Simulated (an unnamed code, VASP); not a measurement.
## Re: VASP beside the unnamed code

INCAR

```
PREC = Accurate
ENCUT = 520
EDIFF = 1E-6
ISMEAR = 0
SIGMA = 0.1
LREAL = False
LASPH = True
NELM = 60
ALGO = Fast
ISIF = 2
LWAVE = False
LCHARG = False
GGA = PE
NBANDS = 14
```

File KPOINTS:

```
Automatic mesh
0
Gamma
  18 18 10
```

The input POSCAR:

```
Re
1.0
    2.7608000000      0.0000000000      0.0000000000
   -1.3804000000      2.3909229348      0.0000000000
    0.0000000000      0.0000000000      4.4582000000
Re
2
Direct
    0.3333333333      0.6666666667      0.2500000000
    0.6666666667      0.3333333333      0.7500000000
```

Input for the unnamed code:

```yaml
crystal:
  lattice:
    - [2.7608, 0.0, 0.0]
    - [-1.3804, 2.3909229348, 0.0]
    - [0.0, 0.0, 4.4582]
  atoms:
    - { symbol: Re, position: [0.3333333333, 0.6666666667, 0.25] }
    - { symbol: Re, position: [0.6666666667, 0.3333333333, 0.75] }
basis:
  ecutwfc: 420
kpoints:
  mp_grid: { grid: [18, 18, 10] }
hamiltonian:
  xc: pbe
scf:
  occupations: { method: gaussian, width: 0.1 }
output:
  forces: true
  stress: true
  eigenvalues: true
  populations: true
```

Alike in both runs: task single point; functional PBE; k mesh 18 × 18 × 10; occupations gaussian, width 0.1 eV; no spin polarisation.

|  | VASP | unnamed code |
| --- | --- | --- |
| version | VASP 6.6.1 | unnamed code |
| potentials or method | VASP PAW PBE potentials, release 64 (Re) | scalar-relativistic, plane waves, PAW |
| plane-wave cutoff (eV) | 520 | 420 |
| valence electrons in the cell | 14 | 30 |

```csv
,VASP,unnamed code,unnamed code less VASP
gap on the k mesh at the Fermi level (eV),none,none,-
pressure (GPa),5.6,6.0,+0.42
"traceless stress, the component that is largest in VASP (GPa)",0.15,0.26,+0.113
```

A gap of «none» marks a metal or a gap that the smearing closes. VASP's potentials hold 14 valence electrons a cell and the unnamed code's 30, so a difference there can come from the potentials and not from the codes.

Spin-orbit coupling is off throughout.

Time and hardware:

|  | VASP | unnamed code |
| --- | --- | --- |
| wall time | not given | 11 s |
| run on | 1 core | 1 thread |
| processor | Intel Xeon 6975P-C (Granite Rapids) | Arm Neoverse N1 |
| launch command | `mpirun -np 1 vasp_std > vasp.out` | `dft run input.yaml --threads 1 --pin off --max-ram 2560MiB --backend cpu --events-out ev --progress --plain --runs-dir out` |

Each run was timed once on a host shared with other jobs, which can slow it. A run may also have computed things that aren't shown. The unnamed code was a development build.
